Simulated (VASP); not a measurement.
Runs of VASP 6.6.1 on BAs. The structure is that of space group F-43m (No. 216), or close to it. The cells are those of the table. 

```tsv
cell	k mesh	smearing	gap on the mesh (eV)	pressure (GPa)	largest force (eV/Å)
a = 3.364 Å, angles 58.4°, 2 atoms	10 × 10 × 10	fermi-dirac 0.02 eV	0.95	11.6	0.05
a = 3.370 Å, angles 58.9°, 2 atoms	6 × 6 × 6	gaussian 0.01 eV	1.15	8.5	(b)
a = 3.397 Å, angles 61.0°, 2 atoms	6 × 6 × 6	gaussian 0.01 eV	1.21	-1.9	0.02
a = 3.376 Å, angles 59.5°, 2 atoms	6 × 6 × 6	gaussian 0.01 eV	(c)	5.5	(d)
a = 3.383 Å, angles 60.0°, 2 atoms	10 × 10 × 10	fermi-dirac 0.02 eV	(a)	2.8	-
```

Alike in all rows: task single point; level PBE; potentials or basis VASP PAW PBE potentials, release 64 (B, As); no spin polarisation; cutoff (eV) 520.

Estimate the missing entries.

(a) 1.18; (b) 0.03; (c) 1.23; (d) 0.01.

A k mesh can miss the band edges, and the runs leave out spin-orbit coupling on As.

Cost: 5 timed runs behind this (PBE single point; inputs of 2 atoms) needed 11 to 51 s of wall time each (median 17 s), on one MPI rank of Intel Xeon 8259CL. Launch command: `mpirun -np 1 vasp_std > vasp.out`. The hosts were shared with other jobs.
